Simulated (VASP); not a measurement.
Here is a VASP 6.6.1 calculation.

INCAR

```
SYSTEM = WBr4F2
  PREC = Accurate
  ENCUT = 600
  EDIFF = 1E-6
  ISMEAR = 0
  SIGMA = 0.15
  LREAL = .FALSE.
  LASPH = .TRUE.
  NELM = 120
  ALGO = Normal
  ISIF = 2
  LWAVE = .FALSE.
  LCHARG = .TRUE.
  GGA = PE
  LELF = .TRUE.
  LVHAR = .TRUE.
  NBANDS = 37
  GGA_COMPAT = .FALSE.
```

Contents of KPOINTS:

```
Automatic mesh
0
G
  3 3 1
  0 0 0
```

File POSCAR:

```
WBr4F2
1.0
    3.9640073783      0.0000000000      0.0000000000
    0.0000000000      3.9640073783      0.0000000000
    0.0000000000      0.0000000000     11.1990747074
W Br F
1 4 2
Direct
    0.5000000000      0.5000000000      0.5000000000
    0.5000000000      0.0000000000      0.3448713326
    0.0000000000      0.5000000000      0.6551286674
    0.5000000000      0.5000000000      0.0000000000
    0.0000000000      0.0000000000      0.0000000000
    0.5000000000      0.0000000000      0.5823925016
    0.0000000000      0.5000000000      0.4176074984
```

Potentials or basis: VASP PAW PBE potentials, release 64 (W_sv, Br, F).

Run with:

```sh
$ cat potpaw_PBE.64/W_sv/POTCAR potpaw_PBE.64/Br/POTCAR potpaw_PBE.64/F/POTCAR > POTCAR
$ mpirun -np 1 vasp_std > vasp.out
```

Problem. Predict the pressure.

Solution. 0.1 GPa.

Problem. Predict the largest force.

Solution. 0.054 eV/Å.

Problem. Estimate the band gap on the k mesh.

Solution. Zero (bands 28 and 29 overlap by 0.18 eV).

Stress tensor (GPa, compression positive):
```
0.06 0.00 0.00
0.00 0.06 0.00
0.00 0.00 0.23
```

Caveat: the k points lie up to 0.56 Å⁻¹ apart; spin-orbit coupling is left out, which moves the levels of the heavy elements; this functional lacks dispersion, which binds layers or chains, so the pressure and a relaxed spacing across them are unreliable.

Cost: the PBE single point behind this (7 atoms in its input) needed 54 s of wall time on one MPI rank of Intel Xeon 8481C. The host was shared, so the time is rough.
